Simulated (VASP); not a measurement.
# WAu (F-43m) in VASP: settings compared

Aim: see how the results for WAu move with the level of theory and the settings. Levels: PBEsol-based global hybrid with 25 % exact exchange, B3LYP, PBEsol-based screened hybrid with 25 % exact exchange. Tasks: single point.

Everything below comes from runs of VASP 6.6.1. Logs are shortened: lines on timing, memory, paths and dates and some standing lists are left out, and cuts for length are marked.

## (1) The cell of the first run

Symmetry: F-43m, No. 216, cubic system. The conventional cell has a = 5.496 Å, b = 5.496 Å, c = 5.496 Å, α = 90.00°, β = 90.00°, γ = 90.00°. W (site symmetry -43m) has 4 Au at 2.38 Å within 3.1 Å. Au (site symmetry -43m) has 4 W at 2.38 Å within 3.1 Å.

## (2) Single point, PBEsol-based global hybrid with 25 % exact exchange

The input, POSCAR:

```
WAu
1.0
    0.0000000000      2.7479792600      2.7479792600
    2.7479792600      0.0000000000      2.7479792600
    2.7479792600      2.7479792600      0.0000000000
W Au
1 1
Direct
    0.0000000000      0.0000000000      0.0000000000
    0.7500000000      0.7500000000      0.7500000000
```

The input, INCAR.step1:

```
  ALGO = Normal
  EDIFF = 1E-5
  ENCUT = 520
  GGA = PE
  ISIF = 2
  ISMEAR = -1
  LASPH = T
  LCHARG = F
  LREAL = F
  LWAVE = T
  NBANDS = 20
  NELM = 60
  PREC = Accurate
  SIGMA = 0.05
```

The input, INCAR.step2:

```
  AEXX = 0.25
  ALGO = Normal
  EDIFF = 1E-6
  ENCUT = 520
  GGA = PS
  ISIF = 2
  ISMEAR = -1
  ISTART = 1
  LASPH = T
  LCHARG = F
  LHFCALC = T
  LREAL = F
  LWAVE = F
  NBANDS = 20
  NELM = 60
  PREC = Accurate
  PRECFOCK = Normal
  SIGMA = 0.05
```

The input, KPOINTS:

```
k-points
0
Gamma
  4 4 4
```

Potentials or basis: VASP PAW PBE potentials, release 64 (W_sv, Au).

Command:

```bash
$ cat potpaw_PBE.64/W_sv/POTCAR potpaw_PBE.64/Au/POTCAR > POTCAR
$ cp INCAR.step1 INCAR
$ mpirun -np 1 vasp_std > vasp.out
$ cp INCAR.step2 INCAR
$ mpirun -np 1 vasp_std > vasp.out
```

OUTCAR:

```text
AEXX = 0.25
   EDIFF = 1E-6
   ENCUT = 520
   GGA = PS
   ISIF = 2
   ISMEAR = -1
   ISTART = 1
   LASPH = T
   LHFCALC = T
   LREAL = F
   NELM = 60
   PREC = Accurate
   PRECFOCK = Normal

 ion  position               nearest neighbor table
   1  0.000  0.000  0.000-   2 2.38   2 2.38   2 2.38   2 2.38
   2  0.750  0.750  0.750-   1 2.38   1 2.38   1 2.38   1 2.38

  LATTYP: Found a face centered cubic cell.
 ALAT       =     5.4959585200

  Lattice vectors:

 A1 = (   0.0000000000,   2.7479792600,   2.7479792600)
 A2 = (   2.7479792600,   0.0000000000,   2.7479792600)
 A3 = (   2.7479792600,   2.7479792600,   0.0000000000)

Analysis of symmetry for initial positions (statically):
=====================================================================
 Subroutine PRICEL returns:
 Original cell was already a primitive cell.

 Routine SETGRP: Setting up the symmetry group for a
 face centered cubic supercell.

 Subroutine GETGRP returns: Found 24 space group operations
 (whereof 24 operations were pure point group operations)
 out of a pool of 48 trial point group operations.

The static configuration has the point symmetry T_d .

Analysis of symmetry for dynamics (positions and initial velocities):
=====================================================================
 Subroutine PRICEL returns:
 Original cell was already a primitive cell.

 Routine SETGRP: Setting up the symmetry group for a
 face centered cubic supercell.

 Subroutine GETGRP returns: Found 24 space group operations
 (whereof 24 operations were pure point group operations)
 out of a pool of 48 trial point group operations.

The dynamic configuration has the point symmetry T_d .

 Subroutine INISYM returns: Found 24 space group operations
 (whereof 24 operations are pure point group operations),
 and found     1 'primitive' translations

----------------------------------------------------------------------------------------

                                     Primitive cell

  volume of cell :      41.5021

  direct lattice vectors                    reciprocal lattice vectors
     0.000000000  2.747979260  2.747979260    -0.181951883  0.181951883  0.181951883
     2.747979260  0.000000000  2.747979260     0.181951883 -0.181951883  0.181951883
     2.747979260  2.747979260  0.000000000     0.181951883  0.181951883 -0.181951883

  length of vectors
     3.886229539  3.886229539  3.886229539     0.315149905  0.315149905  0.315149905

  position of ions in fractional coordinates (direct lattice)
     0.000000000  0.000000000  0.000000000
     0.750000000  0.750000000  0.750000000

  ion indices of the primitive-cell ions
   primitive index   ion index
                 1           1
                 2           2

----------------------------------------------------------------------------------------

 KPOINTS: k-points

Automatic generation of k-mesh.
 Grid dimensions read from file:
 generate k-points for:    4    4    4

 Generating k-lattice:

  Cartesian coordinates                     Fractional coordinates (reciprocal lattice)
    -0.045487971  0.045487971  0.045487971     0.250000000  0.000000000  0.000000000
     0.045487971 -0.045487971  0.045487971     0.000000000  0.250000000  0.000000000
     0.045487971  0.045487971 -0.045487971     0.000000000  0.000000000  0.250000000

  Length of vectors
     0.078787476  0.078787476  0.078787476

  Shift w.r.t. Gamma in fractional coordinates (k-lattice)
     0.000000000  0.000000000  0.000000000

 Subroutine IBZKPT returns following result:
 ===========================================

 Found      8 irreducible k-points:

 Following reciprocal coordinates:
            Coordinates               Weight
  0.000000  0.000000  0.000000      1.000000
  0.250000  0.000000  0.000000      8.000000
  0.500000  0.000000  0.000000      4.000000
  0.250000  0.250000  0.000000      6.000000
  0.500000  0.250000  0.000000     24.000000
 -0.250000  0.250000  0.000000     12.000000
  0.500000  0.500000  0.000000      3.000000
 -0.250000  0.500000  0.250000      6.000000
   k-points           NKPTS =      8   k-points in BZ     NKDIM =     64   number of bands    NBANDS=     20
   number of dos      NEDOS =    301   number of ions     NIONS =      2
   total plane-waves  NPLWV =  27000
   dimension x,y,z NGX =    30 NGY =   30 NGZ =   30
   dimension x,y,z NGXF=    60 NGYF=   60 NGZF=   60
   ions per type =               1   1
   NGX,Y,Z   is equivalent  to a cutoff of  12.83, 12.83, 12.83 a.u.
   NGXF,Y,Z  is equivalent  to a cutoff of  25.67, 25.67, 25.67 a.u.
 SYSTEM =  unknown system
   PREC   = accura    normal or accurate (medium, high low for compatibility)
   ISTART =      1    job   : 0-new  1-cont  2-samecut
   ICHARG =      0    charge: 1-file 2-atom 10-const
   ISPIN  =      1    spin polarized calculation?
   LNONCOLLINEAR =      F non collinear calculations
   LSORBIT =      F    spin-orbit coupling
   LASPH  =      T    aspherical Exc in radial PAW
   ENCUT  =  520.0 eV  38.22 Ry    6.18 a.u.   7.23  7.23  7.23*2*pi/ulx,y,z
   NELM   =     60;   NELMIN=  2; NELMDL=  0     # of ELM steps
   EDIFF  = 0.1E-05   stopping-criterion for ELM
   LREAL  =      F    real-space projection
   EDIFFG = 0.1E-04   stopping-criterion for IOM
   NSW    =      0    number of steps for IOM
   IBRION =     -1    ionic relax: 0-MD 1-quasi-New 2-CG
   NFREE  =      0    steps in history (QN), initial steepest desc. (CG)
   ISIF   =      2    stress and relaxation
   ISYM   =      3    0-nonsym 1-usesym 2-fastsym
   POTIM  = 0.5000    time-step for ionic-motion
   TEBEG  =    0.0;   TEEND  =   0.0 temperature during run
   PSTRESS=    0.0 pullay stress
   NELECT =      25.0000    total number of electrons
   NUPDOWN=      -1.0000    fix difference up-down
   EMIN   =  10.00;   EMAX   =-10.00  energy-range for DOS
   EFERMI =   0.00;   METHOD = LEGACY
   ISMEAR =    -1;   SIGMA  =   0.05  broadening in eV -4-tet -1-fermi 0-gaus
   EFERMI_NEDOS =   21; number of points for ismear=-14 and -15
   IALGO  =     38    algorithm
   IMIX   =      1    mixing-type and parameters
     AMIX     =   0.40;   BMIX     =  1.00
     AMIX_MAG =   1.60;   BMIX_MAG =  1.00
  volume/ion in A,a.u.               =      20.75       140.04
  Fermi-wavevector in a.u.,A,eV,Ry     =   1.382605  2.612744 26.008842  1.911596
  Thomas-Fermi vector in A             =   2.507280
   LORBIT       =      0    0 simple, 1 ext, 2 COOP (PROOUT), +10 PAW based schemes
   GGA     = PS    functional components
   LHFCALC =     T    Hartree Fock is set to
   PRECFOCK=normal    Normal, Fast or Accurate (Low or Medium for compatibility)
   ENCUT4O =  -1.0   cutoff for four orbital integrals eV
   NKREDX  =     1    reduce k-point grid by
   NKREDY  =     1    reduce k-point grid by
   NKREDZ  =     1    reduce k-point grid by
   AEXX    =    0.2500 exact exchange contribution
   HFSCREEN=    0.0000 screening length (either q_TF or 0.3 A-1)
   HFSCREENC=   0.0000 screening length for correlation (either q_TF or 0.3 A-1)
   ENCUTFOCK=  -1.0 apply spherical cutoff to Coloumb kernel
   IVDW    =     0    specifies the selected vdW correction
   LEPSILON=     F    determine dielectric tensor
   LRPA    =     F    only Hartree local field effects (RPA)
 non-spin polarized calculation
  energy-cutoff  :      520.00
  volume of cell :       41.50
 maximum number of plane-waves:      1139
 NGX is ok and might be reduce to    30
  NGX = 24; NGY = 24; NGZ = 24

 number of electron      25.0000000 magnetization

 Free energy of the ion-electron system (eV)
  ---------------------------------------------------
  ext. energy  EPLUGINS =         0.00000000
  ---------------------------------------------------
  free energy    TOTEN  =       -15.61370882 eV

  energy without entropy =      -15.59680480  energy(sigma->0) =      -15.60525681

 E-fermi :   7.2327     XC(G=0):  -9.2246

 val. band max:        6.6773699767   @ k =   0.5000   0.2500   0.0000
 cond. band min:       7.3131398715   @ k =   0.5000   0.2500   0.0000
 fundamental gap:      0.6357698948
 Fermi energy:         7.2326735231

 k-point     1 :       0.0000    0.0000    0.0000
  band No.  band energies     occupation
      1     -71.6997      2.00000
      2     -34.4941      2.00000
      3     -34.4941      2.00000
      4     -34.4941      2.00000
      5      -2.7651      2.00000
      6      -0.9217      2.00000
[... 12 lines left out ...]
     19      20.2077      0.00000
     20      20.2604      0.00000

 k-point     2 :       0.2500    0.0000    0.0000
  band No.  band energies     occupation
      1     -71.6974      2.00000
      2     -34.5207      2.00000
      3     -34.4927      2.00000
      4     -34.4927      2.00000
      5      -1.6896      2.00000
      6      -1.0754      2.00000
[... 12 lines left out ...]
     19      19.4050      0.00000
     20      21.2976      0.00000

 k-point     3 :       0.5000    0.0000    0.0000
  band No.  band energies     occupation
      1     -71.6950      2.00000
      2     -34.5491      2.00000
      3     -34.4910      2.00000
      4     -34.4910      2.00000
      5      -1.2608      2.00000
      6      -0.7339      2.00000
[... 12 lines left out ...]
     19      17.5047      0.00000
     20      23.0439      0.00000

 k-point     4 :       0.2500    0.2500    0.0000
  band No.  band energies     occupation
      1     -71.6966      2.00000
      2     -34.5250      2.00000
      3     -34.4953      2.00000
      4     -34.4953      2.00000
      5      -1.6239      2.00000
      6      -1.0599      2.00000
[... 12 lines left out ...]
     19      18.0114      0.00000
     20      19.6144      0.00000

 k-point     5 :       0.5000    0.2500    0.0000
  band No.  band energies     occupation
      1     -71.6942      2.00000
      2     -34.5435      2.00000
      3     -34.5043      2.00000
      4     -34.4936      2.00000
      5      -1.5334      2.00000
      6      -1.1263      2.00000
[... 12 lines left out ...]
     19      18.7311      0.00000
     20      22.3446      0.00000

 k-point     6 :      -0.2500    0.2500    0.0000
  band No.  band energies     occupation
      1     -71.6950      2.00000
      2     -34.5333      2.00000
      3     -34.5077      2.00000
      4     -34.4904      2.00000
      5      -1.2926      2.00000
      6      -1.2375      2.00000
[... 12 lines left out ...]
     19      18.6687      0.00000
     20      21.3137      0.00000

 k-point     7 :       0.5000    0.5000    0.0000
  band No.  band energies     occupation
      1     -71.6933      2.00000
      2     -34.5592      2.00000
      3     -34.4966      2.00000
      4     -34.4966      2.00000
      5      -1.4813      2.00000
      6      -1.2553      2.00000
[... 12 lines left out ...]
     19      18.7953      0.00000
     20      19.9137      0.00000

 k-point     8 :      -0.2500    0.5000    0.2500
  band No.  band energies     occupation
      1     -71.6934      2.00000
      2     -34.5397      2.00000
      3     -34.5147      2.00000
      4     -34.4953      2.00000
      5      -1.5192      2.00000
      6      -1.4959      2.00000
[... 12 lines left out ...]
     19      22.0250      0.00000
     20      22.2999      0.00000

------------------------ aborting loop because EDIFF is reached ----------------------------------------

  FORCE on cell =-STRESS in cart. coord.  units (eV):
  Direction    XX          YY          ZZ          XY          YZ          ZX
  --------------------------------------------------------------------------------------
  -------------------------------------------------------------------------------------
  Total        6.2214487      6.2214487      6.2214487      0.0000000      0.0000000      0.0000000
  in kB      240.1771903    240.1771903    240.1771903      0.0000000      0.0000000      0.0000000
  external PRESSURE =     240.1771903 kB  Pullay stress =       0.0000000 kB

 VOLUME and BASIS-vectors are now :
 -----------------------------------------------------------------------------
  energy-cutoff  :      520.00
  volume of cell :       41.50
      direct lattice vectors                 reciprocal lattice vectors
     0.000000000  2.747979260  2.747979260    -0.181951883  0.181951883  0.181951883
     2.747979260  0.000000000  2.747979260     0.181951883 -0.181951883  0.181951883
     2.747979260  2.747979260  0.000000000     0.181951883  0.181951883 -0.181951883

 POSITION                                       TOTAL-FORCE (eV/Angst)
 -----------------------------------------------------------------------------------
      0.00000      0.00000      0.00000         0.000000     -0.000000      0.000000
      4.12197      4.12197      4.12197        -0.000000      0.000000     -0.000000
 -----------------------------------------------------------------------------------
    total drift:                               -0.000001      0.000005      0.000000

  FREE ENERGIE OF THE ION-ELECTRON SYSTEM (eV)
  ---------------------------------------------------
  free  energy   TOTEN  =       -15.6137088225 eV

  energy  without entropy=      -15.5968048017  energy(sigma->0) =      -15.60525681
```

Wall time 38 min (1 thread of Intel Xeon 8259CL, shared host); peak memory 0.21 GiB.

Results:

```
Free energy            : -15.6137 eV
Pressure               : 24.0 GPa
Band gap on the k mesh : zero (an odd number of electrons rules out a gap without spin polarisation)
```

Caveat: the k points lie up to 0.50 Å⁻¹ apart, too coarse for converged energies and pressures of a metal; the PAW data sets were made with another functional, which shifts forces and pressure a little; spin-orbit coupling is left out, which moves the levels of the heavy elements.

## (3) Single point, B3LYP

POSCAR is that of step 2.

The input, INCAR.step1:

```
SYSTEM = WAu
  PREC = Accurate
  ENCUT = 520
  EDIFF = 1E-5
  ISMEAR = -1
  SIGMA = 0.05
  LREAL = .FALSE.
  LASPH = .TRUE.
  NELM = 100
  ALGO = Normal
  ISIF = 2
  LWAVE = .TRUE.
  NBANDS = 20
  GGA = PE
```

The input, INCAR.step2:

```
SYSTEM = WAu
  PREC = Accurate
  ENCUT = 520
  EDIFF = 1E-6
  ISMEAR = -1
  SIGMA = 0.05
  LREAL = .FALSE.
  LASPH = .TRUE.
  NELM = 100
  ALGO = Normal
  ISIF = 2
  LWAVE = .FALSE.
  LCHARG = .TRUE.
  GGA = B3
  LHFCALC = .TRUE.
  AEXX = 0.2
  AGGAX = 0.72
  AGGAC = 0.81
  ALDAC = 0.19
  PRECFOCK = Normal
  LELF = .TRUE.
  LVHAR = .TRUE.
  NBANDS = 20
  ISTART = 1
```

The input, KPOINTS:

```
Automatic mesh
0
G
  4 4 4
  0 0 0
```

Potentials or basis: VASP PAW PBE potentials, release 64 (W_sv, Au).

Command:

```bash
$ cat potpaw_PBE.64/W_sv/POTCAR potpaw_PBE.64/Au/POTCAR > POTCAR
$ cp INCAR.step1 INCAR
$ mpirun -np 1 vasp_std > vasp.out
$ cp INCAR.step2 INCAR
$ mpirun -np 1 vasp_std > vasp.out
```

Run time: 33 min. Hardware: 1 thread of Intel Xeon 8259CL, shared host; peak memory 0.21 GiB.

It converged, with:

```yaml
Free_energy: -12.1389 eV
Pressure: 37.0 GPa
Band_gap_on_the_k_mesh: zero (an odd number of electrons rules out a gap without spin polarisation)
```

Levels at points of the mesh, in eV from the Fermi level:
```csv
k point,band 10,band 11,band 12,band 13,band 14,band 15,band 16,band 17
"(0.00, 0.00, 0.00)",-7.61,-1.46,-1.46,-1.46,2.67,2.67,10.31,12.80
"(0.50, 0.00, 0.00)",-6.54,-2.68,-0.70,-0.70,2.35,2.35,3.27,9.88
"(0.50, 0.50, 0.00)",-5.03,-3.89,0.73,2.03,2.47,2.47,4.34,4.34
```

Caveat: the k points lie up to 0.50 Å⁻¹ apart, too coarse for converged energies and pressures of a metal; the PAW data sets were made with another functional, which shifts forces and pressure a little; spin-orbit coupling is left out, which moves the levels of the heavy elements.

## (4) Single point, PBEsol-based screened hybrid with 25 % exact exchange

POSCAR is that of step 3.

The input, INCAR.step1:

```
SYSTEM = WAu
ALGO = Normal ; EDIFF = 1E-5
ENCUT = 520 ; GGA = PE
ISIF = 2 ; ISMEAR = -1
LASPH = .TRUE. ; LREAL = .FALSE.
LWAVE = .TRUE. ; NBANDS = 20
NELM = 100 ; PREC = Accurate
SIGMA = 0.05
```

The input, INCAR.step2:

```
SYSTEM = WAu
AEXX = 0.25 ; ALGO = Normal
EDIFF = 1E-7 ; ENCUT = 520
GGA = PS ; HFSCREEN = 0.207
ISIF = 2 ; ISMEAR = -1
ISTART = 1 ; LASPH = .TRUE.
LCHARG = .TRUE. ; LELF = .TRUE.
LHFCALC = .TRUE. ; LREAL = .FALSE.
LVHAR = .TRUE. ; LWAVE = .FALSE.
NBANDS = 20 ; NELM = 100
PREC = Accurate ; PRECFOCK = Normal
SIGMA = 0.05
```

The input, KPOINTS:

```
k-points
0
G
  4 4 4
  0 0 0
```

Command:

```bash
$ cat potpaw_PBE.64/W_sv/POTCAR potpaw_PBE.64/Au/POTCAR > POTCAR
$ cp INCAR.step1 INCAR
$ mpirun -np 1 vasp_std > vasp.out
$ cp INCAR.step2 INCAR
$ mpirun -np 1 vasp_std > vasp.out
```

It took 42 min on 1 thread of Intel Xeon 8259CL, shared host; peak memory 0.31 GiB.

The run converged. Its results:

- Free energy: -14.2378 eV
- Pressure: 24.5 GPa
- Band gap on the k mesh: zero (an odd number of electrons rules out a gap without spin polarisation)

Levels at points of the mesh, in eV from the Fermi level:
| k point | band 9 | band 10 | band 11 | band 12 | band 13 | band 14 | band 15 | band 16 | band 17 | band 18 |
| --- | --- | --- | --- | --- | --- | --- | --- | --- | --- | --- |
| (0.00, 0.00, 0.00) | -7.27 | -7.27 | -1.10 | -1.10 | -1.10 | 2.64 | 2.64 | 10.11 | 12.69 | 12.69 |
| (0.50, 0.00, 0.00) | -7.36 | -6.24 | -2.48 | -0.27 | -0.27 | 2.26 | 2.26 | 3.16 | 9.63 | 10.00 |
| (0.50, 0.50, 0.00) | -6.57 | -4.71 | -3.59 | 0.77 | 1.81 | 2.33 | 2.33 | 4.19 | 4.19 | 4.38 |

Caveat: the k points lie up to 0.50 Å⁻¹ apart, too coarse for converged energies and pressures of a metal; the PAW data sets were made with another functional, which shifts forces and pressure a little; spin-orbit coupling is left out, which moves the levels of the heavy elements.

(Part 1 of 2 ends here.)

The gap in the log of VASP goes by the Fermi energy; the results here count the filled bands.